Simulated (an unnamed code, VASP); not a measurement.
## One calculation of AlN, two programs

```
N Al
1.0
     3.13024    0.00000    0.00000
    -1.56512    2.71087    0.00000
     0.00000    0.00000   28.13937
N Al
6 6
Direct
  0.33333 0.66667 0.26653
  0.66667 0.33333 0.35569
  0.33333 0.66667 0.44486
  0.66667 0.33333 0.53402
  0.33333 0.66667 0.62318
  0.66667 0.33333 0.71235
  0.66667 0.33333 0.28765
  0.33333 0.66667 0.37682
  0.66667 0.33333 0.46598
  0.33333 0.66667 0.55514
  0.66667 0.33333 0.64431
  0.33333 0.66667 0.73347
```

Alike in both runs: task single point; functional PBE; k mesh 1 × 1 × 1; occupations gaussian, width 0.05 eV; no spin polarisation.

|  | VASP | unnamed code |
| --- | --- | --- |
| version | VASP 6.6.1 | unnamed code |
| potentials or method | VASP PAW PBE potentials, release 64 (N, Al) | scalar-relativistic, plane waves, PAW |
| plane-wave cutoff (eV) | 520 | 420 |
| valence electrons in the cell | 48 | 48 |

The unnamed code gave:

| Property | Result |
| --- | --- |
| gap on the k mesh at the Fermi level (eV) | 0.06 |
| least direct gap on the mesh (eV) | 0.06 |
| rms of the force components (eV/Å) | 1.496 |

Task: Estimate VASP's values.

Result: gap on the k mesh at the Fermi level (eV): 0.06; least direct gap on the mesh (eV): 0.06; rms of the force components (eV/Å): 1.498.

With one functional, cell and mesh, what is left measures potentials, basis and numerics. The unnamed code's warnings: vacuum below fermi.

Cost of the runs:

|  | VASP | unnamed code |
| --- | --- | --- |
| wall time | not given | 2.8 s |
| run on | 1 core | 1 thread |
| processor | AMD EPYC 9R45 (Zen 5) | virtual AMD Turin (Zen 5) |
| launch command | `mpirun -np 1 vasp_gam > vasp.out` | `dft run input.yaml --threads 1 --pin off --max-ram 2560MiB --backend cpu --events-out ev --progress --plain --runs-dir out` |

Each run was timed once on a shared host, so it is rough. A time includes anything else that the run computed. The unnamed code was a development build. These times show the scale of the cost.
